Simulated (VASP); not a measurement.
Crystal: Nb.

```xyz
4
Lattice="2.8391 0.0000 0.0000 -1.4196 2.4588 0.0000 0.0000 0.0000 10.4689" Properties=species:S:1:pos:R:3 pbc="T T T"
Nb    0.0000    1.6392    3.9655
Nb    1.4196    0.8196    9.1999
Nb    1.4196    0.8196    6.5035
Nb    0.0000    1.6392    1.2690
```

This isn't the form of Nb at room conditions, which is bcc.

- Program: VASP 6.6.1
- Task: relaxation of cell and atoms
- Functional: PBEsol
- Potentials or basis: VASP PAW PBE potentials, release 64 (Nb_sv)
- Cutoff: 600 eV
- k mesh: 9 × 9 × 2
- Occupations: gaussian, width 0.1 eV
- Spin: no spin polarisation

At the start: pressure 0.5 GPa; volume 18.27 Å³/atom.

Task: How do energy, volume and symmetry change on relaxing?

Result: Over 5 steps the energy falls by 2.9 meV/atom and the volume is 18.33 Å³/atom (+0.3 %); space group P6_3/mmc (No. 194, to 0.1 Å) before and after.

The path:
| step | energy change (eV) | largest force (eV/Å) | pressure (GPa) | volume (Å³) |
| --- | --- | --- | --- | --- |
| 1 | 0.0000 | 0.0751 | 0.46 | 73.08 |
| 2 | -0.0094 | 0.0168 | -0.65 | 73.64 |
| 3 | -0.0097 | 0.0101 | -0.83 | 73.71 |
| 4 | -0.0089 | 0.0298 | 1.15 | 72.87 |
| 5 | -0.0114 | 0.0107 | 0.05 | 73.31 |

Final structure:
```
Nb
1.0
     2.82159    0.00000    0.00000
    -1.41080    2.44357    0.00000
     0.00000    0.00000   10.63313
Nb
4
Direct
  0.33333 0.66667 0.37926
  0.66667 0.33333 0.87926
  0.66667 0.33333 0.62074
  0.33333 0.66667 0.12074
```

Caveat: the PAW data sets were made with another functional, which shifts forces and pressure a little.

Run time: the PBEsol cell relaxation behind this (4 atoms in its input) took 6.5 min (wall time) on one MPI rank of Intel Xeon 6975P-C (Granite Rapids). Launch command: `mpirun -np 1 vasp_std > vasp.out`. The host was shared, so the time is rough.
